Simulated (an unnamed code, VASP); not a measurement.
Given: the input of a run of VASP 6.6.1 on Mg3Sb2.

INCAR

```
ALGO = Normal ; EDIFF = 1E-6
ENCUT = 600 ; GGA = PE
GGA_COMPAT = False ; ISIF = 2
ISMEAR = -1 ; LASPH = True
LCHARG = True ; LELF = True
LREAL = False ; LVHAR = True
LWAVE = False ; NBANDS = 16
NELM = 120 ; PREC = Accurate
SIGMA = 0.05
```

File KPOINTS:

```
k-points
0
Gamma
  7 7 4
```

POSCAR

```
Mg3Sb2
1.0
    4.5200734898      0.0000000000      0.0000000000
   -2.2600367449      3.9144984691      0.0000000000
    0.0000000000      0.0000000000      7.1460961066
Sb Mg
2 3
Direct
    0.6666666667      0.3333333333      0.7650000000
    0.3333333333      0.6666666667      0.2350000000
    0.0000000000      0.0000000000      0.0000000000
    0.6666666667      0.3333333333      0.3700000000
    0.3333333333      0.6666666667      0.6300000000
```

Potentials or basis: VASP PAW PBE potentials, release 64 (Sb, Mg).

Run with:

```bash
$ cat potpaw_PBE.64/Sb/POTCAR potpaw_PBE.64/Mg/POTCAR > POTCAR
$ mpirun -np 1 vasp_std > vasp.out
```

Set up the same calculation for the unnamed code. Potentials there: all-electron LAPW, scalar-relativistic.

As run (the cutoff follows the program's own potentials):

input.yaml

```yaml
crystal:
  lattice:
    - [4.5200734898, 0.0, 0.0]
    - [-2.2600367449, 3.9144984691, 0.0]
    - [0.0, 0.0, 7.1460961066]
  atoms:
    - { symbol: Sb, position: [0.6666666667, 0.3333333333, 0.765] }
    - { symbol: Sb, position: [0.3333333333, 0.6666666667, 0.235] }
    - { symbol: Mg, position: [0.0, 0.0, 0.0] }
    - { symbol: Mg, position: [0.6666666667, 0.3333333333, 0.37] }
    - { symbol: Mg, position: [0.3333333333, 0.6666666667, 0.63] }
kpoints:
  mp_grid: { grid: [7, 7, 4] }
scf:
  occupations: { method: fermi_dirac, width: 0.05 }
hamiltonian:
  xc: pbe
  pseudopotentials: { kind: all_electron, lapw: { basis_error: 0.001 } }
output:
  forces: true
  stress: true
  eigenvalues: true
```

Potentials or basis: all-electron LAPW, scalar-relativistic.

Run with:

```sh
$ dft run input.yaml --threads 4 --pin off --max-ram 12288MiB --backend cpu --events-out ev --progress --plain --runs-dir out
```

Both were run:

|  | VASP | unnamed code | unnamed code less VASP |
| --- | --- | --- | --- |
| gap on the k mesh at the Fermi level (eV) | 0.40 | 0.41 | +0.015 |
| least direct gap on the mesh (eV) | 1.39 | 1.39 | -0.001 |
| pressure (GPa) | 3.1 | 3.0 | -0.08 |
| traceless stress, the component that is largest in VASP (GPa) | 0.48 | 0.47 | -0.010 |
| rms of the force components (eV/Å) | 0.244 | 0.237 | -0.0074 |

Atom by atom the forces differ by 0.008 eV/Å (rms over components). The unnamed code ran all-electron here, and VASP with PAW potentials.

Neither program's run includes spin-orbit coupling.

Cost of the runs:

|  | VASP | unnamed code |
| --- | --- | --- |
| wall time | not given | 7.8 s |
| run on | 1 core | 4 threads |
| processor | Intel Xeon 6975P-C (Granite Rapids) | Intel Xeon Platinum 8259CL (Skylake/Cascade Lake) |
| launch command | `mpirun -np 1 vasp_std > vasp.out` | `dft run input.yaml --threads 4 --pin off --max-ram 12288MiB --backend cpu --events-out ev --progress --plain --runs-dir out` |

Each time is that of a single run on a shared host, so it is rough. A time includes anything else that the run computed. The unnamed code was a development build. These times show the scale of the cost.
